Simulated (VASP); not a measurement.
Set up this calculation in VASP 6.6.1, as the native input.

```yaml
Task: relaxation of volume and atoms at fixed shape
Functional: PBEsol
Potentials_or_basis: VASP PAW PBE potentials, release 64 (Ta_pv, H)
Cutoff: 600 eV
k_mesh: 12 × 12 × 12
Occupations: gaussian, width 0.05 eV
Spin: no spin polarisation
Dipole_correction: no
Further_INCAR_settings: ALGO = Normal; EDIFF = 1e-06; IBRION = 2; EDIFFG = -0.01; NSW = 60; ISIF = 8
```

The structure of Ta2H lies in POSCAR:

```
Ta2H
1.0
    3.3724400000      0.0000000000      0.0000000000
    0.0000000000      3.3724400000      0.0000000000
    0.0000000000      0.0000000000      3.4101100000
Ta H
2 1
Direct
    0.5000000000      0.0000000000      0.7413200000
    0.0000000000      0.5000000000      0.2586800000
    0.0000000000      0.0000000000      0.0000000000
```

These files were run (other wordings do the same):

INCAR

```
SYSTEM = Ta2H
  ALGO = Normal
  EDIFF = 1E-6
  EDIFFG = -0.01
  ENCUT = 600
  GGA = PS
  IBRION = 2
  ISIF = 8
  ISMEAR = 0
  LASPH = .TRUE.
  LCHARG = .FALSE.
  LREAL = .FALSE.
  LWAVE = .FALSE.
  NELM = 80
  NSW = 60
  PREC = Accurate
  SIGMA = 0.05
```

KPOINTS

```
k-points
0
G
  12 12 12
  0 0 0
```

Potentials or basis: VASP PAW PBE potentials, release 64 (Ta_pv, H).

The run is started by

```console
$ cat potpaw_PBE.64/Ta_pv/POTCAR potpaw_PBE.64/H/POTCAR > POTCAR
$ mpirun -np 1 vasp_std > vasp.out
```

Results of the run:

```json
{"Relaxed volume": "12.68 Å³/atom", "Relaxed cell": "a = 3.351 Å, b = 3.351 Å, c = 3.388 Å, α = 90.00°, β = 90.00°, γ = 90.00°", "Space group after relaxing (to 0.1 Å)": "P-4m2 (No. 115)", "Energy gained by relaxing": "3.3 meV/atom", "Ionic steps": "5", "Pressure after relaxing": "0.0 GPa", "Band gap on the k mesh": "zero (an odd number of electrons rules out a gap without spin polarisation)"}
```

Caveat: the PAW data sets were made with another functional, which shifts forces and pressure a little; spin-orbit coupling is left out, which moves the levels of the heavy elements.

It took 3.4 min on 1 thread of Intel(R) Xeon(R) Platinum 8488C (Sapphire Rapids), on a shared host, peak memory 0.27 GiB.
